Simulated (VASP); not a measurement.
# AlCo (Pm-3m) in VASP: single point with PBE

Aim: the single point of AlCo with PBE.

Program: VASP 6.6.1. These are calculated values, not measurements. Logs are shortened: lines on timing, memory, paths and dates and some standing lists are left out, and cuts for length are marked.

## 1. The cell of the first run

Symmetry: Pm-3m, No. 221, cubic system. Conventional cell: a = 2.852 Å, b = 2.852 Å, c = 2.852 Å, α = 90.00°, β = 90.00°, γ = 90.00°. Within 3.3 Å of Al (site symmetry m-3m) lie 8 Co at 2.47 Å and 6 Al at 2.85 Å. Co (site symmetry m-3m) has 8 Al at 2.47 Å and 6 Co at 2.85 Å within 3.3 Å.

## 2. Single point, PBE

INCAR reads:

```
SYSTEM = AlCo
PREC = Accurate ; ENCUT = 600
EDIFF = 1E-6 ; ISMEAR = 1
SIGMA = 0.1 ; LREAL = .FALSE.
LASPH = .TRUE. ; NELM = 120
ALGO = Normal ; ISIF = 2
LWAVE = .FALSE. ; LCHARG = .FALSE.
GGA = PE ; NBANDS = 62
GGA_COMPAT = .FALSE.
```

KPOINTS reads:

```
regular mesh
0
G
  6 6 6
  0 0 0
```

POSCAR reads:

```
AlCo
1.0
    5.7030923103      0.0000000000      0.0000000000
    0.0000000000      5.7030923103      0.0000000000
    0.0000000000      0.0000000000      5.7030923103
Al Co
8 8
Direct
    0.0000000000      0.0000000000      0.0000000000
    0.0000000000      0.0000000000      0.5000000000
    0.0000000000      0.5000000000      0.0000000000
    0.0000000000      0.5000000000      0.5000000000
    0.5000000000      0.0000000000      0.0000000000
    0.5000000000      0.0000000000      0.5000000000
    0.5000000000      0.5000000000      0.0000000000
    0.5000000000      0.5000000000      0.5000000000
    0.2500000000      0.2500000000      0.2500000000
    0.2500000000      0.2500000000      0.7500000000
    0.2500000000      0.7500000000      0.2500000000
    0.2500000000      0.7500000000      0.7500000000
    0.7500000000      0.2500000000      0.2500000000
    0.7500000000      0.2500000000      0.7500000000
    0.7500000000      0.7500000000      0.2500000000
    0.7500000000      0.7500000000      0.7500000000
```

Potentials or basis: VASP PAW PBE potentials, release 64 (Al, Co).

On the command line:

```sh
cat potpaw_PBE.64/Al/POTCAR potpaw_PBE.64/Co/POTCAR > POTCAR
mpirun -np 1 vasp_std > vasp.out
```

OUTCAR:

```text
SYSTEM = AlCo
   PREC = Accurate
   ENCUT = 600
   EDIFF = 1E-6
   ISMEAR = 1
   LREAL = .FALSE.
   LASPH = .TRUE.
   NELM = 120
   ISIF = 2
   GGA = PE

 ion  position               nearest neighbor table
   1  0.000  0.000  0.000-   9 2.47  10 2.47  11 2.47  12 2.47  13 2.47  14 2.47  15 2.47  16 2.47
                             5 2.85   2 2.85   3 2.85   2 2.85   3 2.85   5 2.85
   2  0.000  0.000  0.500-   9 2.47  10 2.47  11 2.47  12 2.47  13 2.47  14 2.47  15 2.47  16 2.47
                             6 2.85   1 2.85   4 2.85   1 2.85   4 2.85   6 2.85
   3  0.000  0.500  0.000-   9 2.47  10 2.47  11 2.47  12 2.47  13 2.47  14 2.47  15 2.47  16 2.47
                             7 2.85   1 2.85   4 2.85   4 2.85   1 2.85   7 2.85
   4  0.000  0.500  0.500-   9 2.47  10 2.47  11 2.47  12 2.47  13 2.47  14 2.47  15 2.47  16 2.47
                             8 2.85   2 2.85   3 2.85   3 2.85   2 2.85   8 2.85
   5  0.500  0.000  0.000-   9 2.47  10 2.47  11 2.47  12 2.47  13 2.47  14 2.47  15 2.47  16 2.47
                             7 2.85   1 2.85   6 2.85   6 2.85   7 2.85   1 2.85
   6  0.500  0.000  0.500-   9 2.47  10 2.47  11 2.47  12 2.47  13 2.47  14 2.47  15 2.47  16 2.47
                             8 2.85   2 2.85   5 2.85   5 2.85   8 2.85   2 2.85
   7  0.500  0.500  0.000-   9 2.47  10 2.47  11 2.47  12 2.47  13 2.47  14 2.47  15 2.47  16 2.47
                             8 2.85   3 2.85   5 2.85   8 2.85   5 2.85   3 2.85
   8  0.500  0.500  0.500-   9 2.47  10 2.47  11 2.47  12 2.47  13 2.47  14 2.47  15 2.47  16 2.47
                             7 2.85   4 2.85   6 2.85   7 2.85   6 2.85   4 2.85
   9  0.250  0.250  0.250-   1 2.47   2 2.47   3 2.47   4 2.47   5 2.47   6 2.47   7 2.47   8 2.47
                            10 2.85  11 2.85  13 2.85  10 2.85  11 2.85  13 2.85
  10  0.250  0.250  0.750-   1 2.47   2 2.47   3 2.47   4 2.47   5 2.47   6 2.47   7 2.47   8 2.47
                             9 2.85  12 2.85  14 2.85   9 2.85  12 2.85  14 2.85
  11  0.250  0.750  0.250-   1 2.47   2 2.47   3 2.47   4 2.47   5 2.47   6 2.47   7 2.47   8 2.47
                             9 2.85  12 2.85  15 2.85  12 2.85   9 2.85  15 2.85
[... 14 lines left out ...]
  Lattice vectors:

 A1 = (   5.7030923103,   0.0000000000,   0.0000000000)
 A2 = (   0.0000000000,   5.7030923103,   0.0000000000)
 A3 = (   0.0000000000,   0.0000000000,   5.7030923103)

Analysis of symmetry for initial positions (statically):
=====================================================================
 Subroutine PRICEL returns following result:

  LATTYP: Found a simple cubic cell.
 ALAT       =     2.8515461551

  Lattice vectors:

 A1 = (   2.8515461551,   0.0000000000,   0.0000000000)
 A2 = (   0.0000000000,   2.8515461551,   0.0000000000)
 A3 = (   0.0000000000,   0.0000000000,   2.8515461551)

   8 primitive cells build up your supercell.

 Routine SETGRP: Setting up the symmetry group for a
 simple cubic supercell.

 Subroutine GETGRP returns: Found 48 space group operations
 (whereof 48 operations were pure point group operations)
 out of a pool of 48 trial point group operations.

The static configuration has the point symmetry O_h .

Analysis of symmetry for dynamics (positions and initial velocities):
=====================================================================
 Subroutine PRICEL returns following result:

  LATTYP: Found a simple cubic cell.
 ALAT       =     2.8515461551

  Lattice vectors:

 A1 = (   2.8515461551,   0.0000000000,   0.0000000000)
 A2 = (   0.0000000000,   2.8515461551,   0.0000000000)
 A3 = (   0.0000000000,   0.0000000000,   2.8515461551)

   8 primitive cells build up your supercell.

 Routine SETGRP: Setting up the symmetry group for a
 simple cubic supercell.

 Subroutine GETGRP returns: Found 48 space group operations
 (whereof 48 operations were pure point group operations)
 out of a pool of 48 trial point group operations.

The dynamic configuration has the point symmetry O_h .

 Subroutine INISYM returns: Found 48 space group operations
 (whereof 48 operations are pure point group operations),
 and found     8 'primitive' translations

----------------------------------------------------------------------------------------

                                     Primitive cell

  volume of cell :      23.1868

  direct lattice vectors                    reciprocal lattice vectors
     2.851546155  0.000000000  0.000000000     0.350686942  0.000000000  0.000000000
     0.000000000  2.851546155  0.000000000     0.000000000  0.350686942  0.000000000
     0.000000000  0.000000000  2.851546155     0.000000000  0.000000000  0.350686942

  length of vectors
     2.851546155  2.851546155  2.851546155     0.350686942  0.350686942  0.350686942

  position of ions in fractional coordinates (direct lattice)
     0.000000000  0.000000000  0.000000000
     0.500000000  0.500000000  0.500000000

  ion indices of the primitive-cell ions
   primitive index   ion index
                 1           1
                 2           9

----------------------------------------------------------------------------------------

 KPOINTS: regular mesh

Automatic generation of k-mesh.
 Grid dimensions read from file:
 generate k-points for:    6    6    6

 Generating k-lattice:

  Cartesian coordinates                     Fractional coordinates (reciprocal lattice)
     0.029223912  0.000000000  0.000000000     0.166666667  0.000000000  0.000000000
     0.000000000  0.029223912  0.000000000     0.000000000  0.166666667  0.000000000
     0.000000000  0.000000000  0.029223912     0.000000000  0.000000000  0.166666667

  Length of vectors
     0.029223912  0.029223912  0.029223912

  Shift w.r.t. Gamma in fractional coordinates (k-lattice)
     0.000000000  0.000000000  0.000000000

 Subroutine IBZKPT returns following result:
 ===========================================

 Found     20 irreducible k-points:

 Following reciprocal coordinates:
            Coordinates               Weight
  0.000000  0.000000  0.000000      1.000000
  0.166667  0.000000  0.000000      6.000000
  0.333333  0.000000  0.000000      6.000000
  0.500000  0.000000  0.000000      3.000000
  0.166667  0.166667  0.000000     12.000000
  0.333333  0.166667  0.000000     24.000000
[... 12 lines left out ...]
  0.500000  0.500000  0.333333      6.000000
  0.500000  0.500000  0.500000      1.000000
   k-points           NKPTS =     20   k-points in BZ     NKDIM =     20   number of bands    NBANDS=     62
   number of dos      NEDOS =    301   number of ions     NIONS =     16
   total plane-waves  NPLWV = 110592
   dimension x,y,z NGX =    48 NGY =   48 NGZ =   48
   dimension x,y,z NGXF=    96 NGYF=   96 NGZF=   96
   ions per type =               8   8
   NGX,Y,Z   is equivalent  to a cutoff of  13.99, 13.99, 13.99 a.u.
   NGXF,Y,Z  is equivalent  to a cutoff of  27.98, 27.98, 27.98 a.u.
 SYSTEM =  AlCo
   PREC   = accura    normal or accurate (medium, high low for compatibility)
   ISTART =      0    job   : 0-new  1-cont  2-samecut
   ICHARG =      2    charge: 1-file 2-atom 10-const
   ISPIN  =      1    spin polarized calculation?
   LNONCOLLINEAR =      F non collinear calculations
   LSORBIT =      F    spin-orbit coupling
   LASPH  =      T    aspherical Exc in radial PAW
   ENCUT  =  600.0 eV  44.10 Ry    6.64 a.u.  11.39 11.39 11.39*2*pi/ulx,y,z
   NELM   =    120;   NELMIN=  2; NELMDL= -5     # of ELM steps
   EDIFF  = 0.1E-05   stopping-criterion for ELM
   LREAL  =      F    real-space projection
   EDIFFG = 0.1E-04   stopping-criterion for IOM
   NSW    =      0    number of steps for IOM
   IBRION =     -1    ionic relax: 0-MD 1-quasi-New 2-CG
   NFREE  =      0    steps in history (QN), initial steepest desc. (CG)
   ISIF   =      2    stress and relaxation
   ISYM   =      2    0-nonsym 1-usesym 2-fastsym
   POTIM  = 0.5000    time-step for ionic-motion
   TEBEG  =    0.0;   TEEND  =   0.0 temperature during run
   PSTRESS=    0.0 pullay stress
   NELECT =      96.0000    total number of electrons
   NUPDOWN=      -1.0000    fix difference up-down
   EMIN   =  10.00;   EMAX   =-10.00  energy-range for DOS
   EFERMI =   0.00;   METHOD = LEGACY
   ISMEAR =     1;   SIGMA  =   0.10  broadening in eV -4-tet -1-fermi 0-gaus
   EFERMI_NEDOS =   21; number of points for ismear=-14 and -15
   IALGO  =     38    algorithm
   IMIX   =      4    mixing-type and parameters
     AMIX     =   0.40;   BMIX     =  1.00
     AMIX_MAG =   1.60;   BMIX_MAG =  1.00
  volume/ion in A,a.u.               =      11.59        78.24
  Fermi-wavevector in a.u.,A,eV,Ry     =   1.314382  2.483821 23.505415  1.727599
  Thomas-Fermi vector in A             =   2.444639
   LORBIT       =      0    0 simple, 1 ext, 2 COOP (PROOUT), +10 PAW based schemes
   GGA     = PE    functional components
   LHFCALC =     F    Hartree Fock is set to
   AEXX    =    0.0000 exact exchange contribution
   IVDW    =     0    specifies the selected vdW correction
   LEPSILON=     F    determine dielectric tensor
   LRPA    =     F    only Hartree local field effects (RPA)
 non-spin polarized calculation
 Methfessel and Paxton  Order N= 1 SIGMA  =   0.10
  energy-cutoff  :      600.00
  volume of cell :      185.49
 maximum number of plane-waves:      6220
 NGX is ok and might be reduce to    48

 number of electron      95.9999967 magnetization

 Free energy of the ion-electron system (eV)
  ---------------------------------------------------
  ext. energy  EPLUGINS =         0.00000000
  ---------------------------------------------------
  free energy    TOTEN  =       -95.90285485 eV

  energy without entropy =      -95.90191274  energy(sigma->0) =      -95.90254081

 E-fermi :  10.5779     XC(G=0): -12.2572

 val. band max:       10.5701832552   @ k =   0.3333   0.0000   0.0000
 cond. band min:      10.5889200147   @ k =   0.5000   0.1667   0.0000
 fundamental gap:      0.0187367595
 Fermi energy:        10.5778979469

 k-point     1 :       0.0000    0.0000    0.0000
  band No.  band energies     occupation
      1      -0.5108      2.00000
      2       3.7665      2.00000
      3       3.7665      2.00000
      4       3.7665      2.00000
      5       3.9374      2.00000
      6       3.9374      2.00000
[... 1249 lines left out ...]
     59      13.5145      0.00000
     60      13.5145      0.00000
 [bands above 60 left out]

------------------------ aborting loop because EDIFF is reached ----------------------------------------

  FORCE on cell =-STRESS in cart. coord.  units (eV):
  Direction    XX          YY          ZZ          XY          YZ          ZX
  --------------------------------------------------------------------------------------
  -------------------------------------------------------------------------------------
  Total       -0.1090702     -0.1090702     -0.1090702     -0.0000000      0.0000000     -0.0000000
  in kB       -0.9420751     -0.9420751     -0.9420751     -0.0000000      0.0000000     -0.0000000
  external PRESSURE =      -0.9420751 kB  Pullay stress =       0.0000000 kB

 VOLUME and BASIS-vectors are now :
 -----------------------------------------------------------------------------
  energy-cutoff  :      600.00
  volume of cell :      185.49
      direct lattice vectors                 reciprocal lattice vectors
     5.703092310  0.000000000  0.000000000     0.175343471  0.000000000  0.000000000
     0.000000000  5.703092310  0.000000000     0.000000000  0.175343471  0.000000000
     0.000000000  0.000000000  5.703092310     0.000000000  0.000000000  0.175343471

 POSITION                                       TOTAL-FORCE (eV/Angst)
 -----------------------------------------------------------------------------------
      0.00000      0.00000      0.00000        -0.000000     -0.000000     -0.000000
      0.00000      0.00000      2.85155        -0.000000     -0.000000     -0.000000
      0.00000      2.85155      0.00000        -0.000000     -0.000000     -0.000000
      0.00000      2.85155      2.85155        -0.000000     -0.000000     -0.000000
      2.85155      0.00000      0.00000        -0.000000     -0.000000     -0.000000
      2.85155      0.00000      2.85155        -0.000000     -0.000000     -0.000000
[... 8 lines left out ...]
      4.27732      4.27732      1.42577        -0.000000      0.000000      0.000000
      4.27732      4.27732      4.27732         0.000000     -0.000000      0.000000
 -----------------------------------------------------------------------------------
    total drift:                                0.000000     -0.000000     -0.000000

  FREE ENERGIE OF THE ION-ELECTRON SYSTEM (eV)
  ---------------------------------------------------
  free  energy   TOTEN  =       -95.9028548482 eV

  energy  without entropy=      -95.9019127373  energy(sigma->0) =      -95.90254081
```

Run time: 7.1 min. Hardware: 1 thread of Oxide Virtual Turin-like, shared host; peak memory 0.42 GiB.

What came out:

| Property | Result |
| --- | --- |
| Free energy | -95.9029 eV |
| Pressure | -0.1 GPa |
| Band gap on the k mesh | zero (bands 48 and 49 overlap by 0.36 eV) |

Levels at points of the mesh, in eV from the Fermi level:
| k point | band 45 | band 46 | band 47 | band 48 | band 49 | band 50 | band 51 | band 52 |
| --- | --- | --- | --- | --- | --- | --- | --- | --- |
| (0.00, 0.00, 0.00) | -0.76 | -0.26 | -0.26 | -0.26 | -0.23 | -0.23 | 0.15 | 0.15 |
| (0.50, 0.00, 0.00) | -0.25 | -0.25 | 0.09 | 0.09 | 0.09 | 0.09 | 0.15 | 0.15 |
| (0.50, 0.50, 0.00) | -0.68 | -0.68 | -0.68 | -0.68 | 0.22 | 0.22 | 0.22 | 0.22 |
| (0.50, 0.50, 0.50) | -1.60 | -1.60 | -1.60 | -1.60 | 2.94 | 2.94 | 2.94 | 2.94 |

Caveat: the run has no spin polarisation.
